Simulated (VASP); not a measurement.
# BaTiO3 (R3m) in VASP: further runs

BaTiO3 is run at these levels: PBE; tasks: relaxation of the atoms.

All numbers are computed with VASP 6.6.1; they aren't measurements. Logs are shortened: lines on timing, memory, paths and dates and some standing lists are left out, and cuts for length are marked.

## Step 1: The cell of the first run

The structure is trigonal, space group R3m (No. 160). Conventional cell: a = 5.655 Å, b = 5.655 Å, c = 6.953 Å, α = 90.00°, β = 90.00°, γ = 120.00°. Within 3.7 Å of Ba (site symmetry 3m) lie 12 O at 2.79 to 2.88 Å and 8 Ti at 3.38 to 3.57 Å. Within 2.5 Å of Ti (site symmetry 3m) lie 6 O at 1.88 to 2.14 Å. O (site symmetry m) has 2 Ti at 1.88 to 2.14 Å within 2.5 Å.

## Step 2: Relaxation of the atoms, PBE

Contents of INCAR:

```
PREC = Accurate
ENCUT = 520
EDIFF = 1E-7
ISMEAR = -1
SIGMA = 0.02
LREAL = F
LASPH = T
NELM = 100
ALGO = Normal
ISIF = 2
LWAVE = F
LCHARG = F
GGA = PE
IBRION = 2
NSW = 80
EDIFFG = -0.02
```

Contents of KPOINTS:

```
Automatic mesh
0
Gamma
  8 8 8
```

Contents of POSCAR:

```
BaTiO3
1.0
    2.8276671207      1.6325543733      2.3177320127
   -2.8276671207      1.6325543733      2.3177320127
    0.0000000000     -3.2651087466      2.3177320127
Ba Ti O
1 1 3
Direct
    0.0000000000      0.0000000000      0.0000000000
    0.4860000000      0.4860000000      0.4860000000
    0.5084000000      0.5084000000      0.0185000000
    0.0185000000      0.5084000000      0.5084000000
    0.5084000000      0.0185000000      0.5084000000
```

Potentials or basis: VASP PAW PBE potentials, release 64 (Ba_sv, Ti_sv, O).

Command:

```sh
cat potpaw_PBE.64/Ba_sv/POTCAR potpaw_PBE.64/Ti_sv/POTCAR potpaw_PBE.64/O/POTCAR > POTCAR
mpirun -np 1 vasp_std > vasp.out
```

OUTCAR:

```text
PREC = Accurate
   ENCUT = 520
   EDIFF = 1E-7
   ISMEAR = -1
   LREAL = F
   LASPH = T
   NELM = 100
   ISIF = 2
   GGA = PE
   IBRION = 2
   NSW = 80
   EDIFFG = -0.02

 ion  position               nearest neighbor table
   1  0.000  0.000  0.000-   3 2.79   4 2.79   5 2.79   4 2.83   5 2.83   5 2.83   4 2.83   3 2.83
                             3 2.83   3 2.88   4 2.88   5 2.88   2 3.38   2 3.43   2 3.43   2 3.43
   2  0.486  0.486  0.486-   3 1.88   4 1.88   5 1.88   3 2.14   4 2.14   5 2.14   1 3.38   1 3.43
                             1 3.43   1 3.43   1 3.50   1 3.50   1 3.50   1 3.57
   3  0.508  0.508  0.019-   2 1.88   2 2.14   1 2.79   1 2.83   1 2.83   1 2.88
   4  0.019  0.508  0.508-   2 1.88   2 2.14   1 2.79   1 2.83   1 2.83   1 2.88
   5  0.508  0.019  0.508-   2 1.88   2 2.14   1 2.79   1 2.83   1 2.83   1 2.88

  LATTYP: Found a trigonal (rhomboedric) cell.
 ALAT       =     4.0041000000
 COS(alpha) =     0.0025830844

  Lattice vectors:

 A1 = (   2.8276671207,   1.6325543733,   2.3177320127)
 A2 = (  -2.8276671207,   1.6325543733,   2.3177320127)
 A3 = (   0.0000000000,  -3.2651087466,   2.3177320127)

Analysis of symmetry for initial positions (statically):
=====================================================================
 Subroutine PRICEL returns:
 Original cell was already a primitive cell.

 Routine SETGRP: Setting up the symmetry group for a
 trigonal (rhombohedral) supercell.

 Subroutine GETGRP returns: Found  6 space group operations
 (whereof  6 operations were pure point group operations)
 out of a pool of 12 trial point group operations.

The static configuration has the point symmetry C_3v.

Analysis of symmetry for dynamics (positions and initial velocities):
=====================================================================
 Subroutine PRICEL returns:
 Original cell was already a primitive cell.

 Routine SETGRP: Setting up the symmetry group for a
 trigonal (rhombohedral) supercell.

 Subroutine GETGRP returns: Found  6 space group operations
 (whereof  6 operations were pure point group operations)
 out of a pool of 12 trial point group operations.

The dynamic configuration has the point symmetry C_3v.

 Subroutine INISYM returns: Found  6 space group operations
 (whereof  6 operations are pure point group operations),
 and found     1 'primitive' translations

----------------------------------------------------------------------------------------

                                     Primitive cell

  volume of cell :      64.1964

  direct lattice vectors                    reciprocal lattice vectors
     2.827667121  1.632554373  2.317732013     0.176824208  0.102089504  0.143818755
    -2.827667121  1.632554373  2.317732013    -0.176824208  0.102089504  0.143818755
     0.000000000 -3.265108747  2.317732013     0.000000000 -0.204179009  0.143818755

  length of vectors
     4.004100000  4.004100000  4.004100000     0.249745674  0.249745674  0.249745674

  position of ions in fractional coordinates (direct lattice)
     0.000000000  0.000000000  0.000000000
     0.486000000  0.486000000  0.486000000
     0.508400000  0.508400000  0.018500000
     0.018500000  0.508400000  0.508400000
     0.508400000  0.018500000  0.508400000

  ion indices of the primitive-cell ions
   primitive index   ion index
                 1           1
                 2           2
                 3           3
                 4           4
                 5           5

----------------------------------------------------------------------------------------

 KPOINTS: Automatic mesh

Automatic generation of k-mesh.
 Grid dimensions read from file:
 generate k-points for:    8    8    8

 Generating k-lattice:

  Cartesian coordinates                     Fractional coordinates (reciprocal lattice)
     0.022103026  0.012761188  0.017977344     0.125000000  0.000000000  0.000000000
    -0.022103026  0.012761188  0.017977344     0.000000000  0.125000000  0.000000000
     0.000000000 -0.025522376  0.017977344     0.000000000  0.000000000  0.125000000

  Length of vectors
     0.031218209  0.031218209  0.031218209

  Shift w.r.t. Gamma in fractional coordinates (k-lattice)
     0.000000000  0.000000000  0.000000000

 Subroutine IBZKPT returns following result:
 ===========================================

 Found     65 irreducible k-points:

 Following reciprocal coordinates:
            Coordinates               Weight
  0.000000  0.000000  0.000000      1.000000
  0.125000  0.000000  0.000000      6.000000
  0.250000  0.000000  0.000000      6.000000
  0.375000  0.000000  0.000000      6.000000
  0.500000  0.000000  0.000000      3.000000
  0.125000  0.125000  0.000000      6.000000
[... 16 lines left out ...]
  0.250000  0.125000  0.125000      6.000000
  0.375000  0.125000  0.125000      6.000000
 [... further k-points ...]
   k-points           NKPTS =     65   k-points in BZ     NKDIM =     65   number of bands    NBANDS=     24
   number of dos      NEDOS =    301   number of ions     NIONS =      5
   total plane-waves  NPLWV =  27000
   dimension x,y,z NGX =    30 NGY =   30 NGZ =   30
   dimension x,y,z NGXF=    60 NGYF=   60 NGZF=   60
   ions per type =               1   1   3
   NGX,Y,Z   is equivalent  to a cutoff of  12.46, 12.46, 12.46 a.u.
   NGXF,Y,Z  is equivalent  to a cutoff of  24.91, 24.91, 24.91 a.u.
 SYSTEM =  unknown system
   PREC   = accura    normal or accurate (medium, high low for compatibility)
   ISTART =      0    job   : 0-new  1-cont  2-samecut
   ICHARG =      2    charge: 1-file 2-atom 10-const
   ISPIN  =      1    spin polarized calculation?
   LNONCOLLINEAR =      F non collinear calculations
   LSORBIT =      F    spin-orbit coupling
   LASPH  =      T    aspherical Exc in radial PAW
   ENCUT  =  520.0 eV  38.22 Ry    6.18 a.u.   7.44  7.44  7.44*2*pi/ulx,y,z
   NELM   =    100;   NELMIN=  2; NELMDL= -5     # of ELM steps
   EDIFF  = 0.1E-06   stopping-criterion for ELM
   LREAL  =      F    real-space projection
   EDIFFG = -.2E-01   stopping-criterion for IOM
   NSW    =     80    number of steps for IOM
   IBRION =      2    ionic relax: 0-MD 1-quasi-New 2-CG
   NFREE  =      1    steps in history (QN), initial steepest desc. (CG)
   ISIF   =      2    stress and relaxation
   ISYM   =      2    0-nonsym 1-usesym 2-fastsym
   POTIM  = 0.5000    time-step for ionic-motion
   TEBEG  =    0.0;   TEEND  =   0.0 temperature during run
   PSTRESS=    0.0 pullay stress
   NELECT =      40.0000    total number of electrons
   NUPDOWN=      -1.0000    fix difference up-down
   EMIN   =  10.00;   EMAX   =-10.00  energy-range for DOS
   EFERMI =   0.00;   METHOD = LEGACY
   ISMEAR =    -1;   SIGMA  =   0.02  broadening in eV -4-tet -1-fermi 0-gaus
   EFERMI_NEDOS =   21; number of points for ismear=-14 and -15
   IALGO  =     38    algorithm
   IMIX   =      4    mixing-type and parameters
     AMIX     =   0.40;   BMIX     =  1.00
     AMIX_MAG =   1.60;   BMIX_MAG =  1.00
  volume/ion in A,a.u.               =      12.84        86.64
  Fermi-wavevector in a.u.,A,eV,Ry     =   1.398271  2.642349 26.601592  1.955162
  Thomas-Fermi vector in A             =   2.521445
   LORBIT       =      0    0 simple, 1 ext, 2 COOP (PROOUT), +10 PAW based schemes
   GGA     = PE    functional components
   LHFCALC =     F    Hartree Fock is set to
   AEXX    =    0.0000 exact exchange contribution
   IVDW    =     0    specifies the selected vdW correction
   LEPSILON=     F    determine dielectric tensor
   LRPA    =     F    only Hartree local field effects (RPA)
 conjugate gradient relaxation of ions
 non-spin polarized calculation
  energy-cutoff  :      520.00
  volume of cell :       64.20
 maximum number of plane-waves:      1754
 NGX is ok and might be reduce to    30

--------------------------------------- Ionic step        1  -------------------------------------------

 number of electron      40.0000004 magnetization

 Free energy of the ion-electron system (eV)
  ---------------------------------------------------
  ext. energy  EPLUGINS =         0.00000000
  ---------------------------------------------------
  free energy    TOTEN  =       -39.98967207 eV

  energy without entropy =      -39.98967207  energy(sigma->0) =      -39.98967207

------------------------ aborting loop because EDIFF is reached ----------------------------------------

  FORCE on cell =-STRESS in cart. coord.  units (eV):
  Direction    XX          YY          ZZ          XY          YZ          ZX
  --------------------------------------------------------------------------------------
  -------------------------------------------------------------------------------------
  Total        2.7776481      2.7776481      2.6430248      0.0000000      0.0000000      0.0000000
  in kB       69.3230091     69.3230091     65.9631547      0.0000000      0.0000000      0.0000000
  external PRESSURE =      68.2030577 kB  Pullay stress =       0.0000000 kB
[... 63 lines left out ...]
  energy  without entropy=      -39.9942482292  energy(sigma->0) =      -39.99424823

--------------------------------------- Ionic step        3  -------------------------------------------

 number of electron      40.0000001 magnetization

 Free energy of the ion-electron system (eV)
  ---------------------------------------------------
  ext. energy  EPLUGINS =         0.00000000
  ---------------------------------------------------
  free energy    TOTEN  =       -39.99445633 eV

  energy without entropy =      -39.99445633  energy(sigma->0) =      -39.99445633

 E-fermi :   4.1796     XC(G=0): -11.2402

 val. band max:        3.7797399587   @ k =   0.5000   0.5000   0.5000
 cond. band min:       6.0297668018   @ k =   0.0000   0.0000   0.0000
 fundamental gap:      2.2500268432
 Fermi energy:         4.1795650129

 k-point     1 :       0.0000    0.0000    0.0000
  band No.  band energies     occupation
      1     -52.5919      2.00000
      2     -28.8363      2.00000
      3     -28.8363      2.00000
      4     -28.8356      2.00000
      5     -21.0244      2.00000
      6     -13.0620      2.00000
[... 637 lines left out ...]
     23       7.3703      0.00000
     24       8.6963      0.00000

 [... further k-points ...]

------------------------ aborting loop because EDIFF is reached ----------------------------------------

  FORCE on cell =-STRESS in cart. coord.  units (eV):
  Direction    XX          YY          ZZ          XY          YZ          ZX
  --------------------------------------------------------------------------------------
  -------------------------------------------------------------------------------------
  Total        2.4220852      2.4220852      2.3701028      0.0000000      0.0000000      0.0000000
  in kB       60.4490648     60.4490648     59.1517186      0.0000000      0.0000000      0.0000000
  external PRESSURE =      60.0166160 kB  Pullay stress =       0.0000000 kB
[... 20 lines left out ...]
  FREE ENERGIE OF THE ION-ELECTRON SYSTEM (eV)
  ---------------------------------------------------
  free  energy   TOTEN  =       -39.9944563291 eV

  energy  without entropy=      -39.9944563291  energy(sigma->0) =      -39.99445633

 reached required accuracy - stopping structural energy minimisation
```

Run time: 84 s. Hardware: 1 thread of Intel Xeon 6975P-C (Granite Rapids), shared host; peak memory 0.24 GiB.

Results:

- Free energy: -39.9945 eV
- Energy gained by relaxing: 1.0 meV/atom
- Ionic steps: 3
- Pressure after relaxing: 6.0 GPa
- Largest force after relaxing: 0.019 eV/Å
- Band gap on the k mesh: 2.25 eV (least direct gap 2.60 eV)

Forces on the atoms (eV/Å):
```
Ba   0.000  0.000 -0.019
Ti   0.000  0.000  0.017
O    0.000 -0.006  0.001
O    0.005  0.003  0.001
O   -0.005  0.003  0.001
```

Stress tensor (GPa, compression positive):
```
6.04 0.00 0.00
0.00 6.04 0.00
0.00 0.00 5.92
```

Step by step:
```
step  energy change (eV)  largest force (eV/Å)  pressure (GPa)
   1              0.0000                0.2124            6.82
   2             -0.0046                0.0386            6.16
   3             -0.0048                0.0191            6.00
```

Final structure:
```yaml
crystal:
  lattice:
    - [2.82767, 1.63255, 2.31773]
    - [-2.82767, 1.63255, 2.31773]
    - [0.00000, -3.26511, 2.31773]
  atoms:
    - { symbol: Ba, position: [0.99933, 0.99933, 0.99933] }
    - { symbol: Ti, position: [0.48720, 0.48720, 0.48720] }
    - { symbol: O, position: [0.50954, 0.50954, 0.01568] }
    - { symbol: O, position: [0.01568, 0.50954, 0.50954] }
    - { symbol: O, position: [0.50954, 0.01568, 0.50954] }
```

Caveat: spin-orbit coupling is left out, which moves the levels of the heavy elements. A k mesh can miss the band edges.

(Continued in part 2 of 3.)
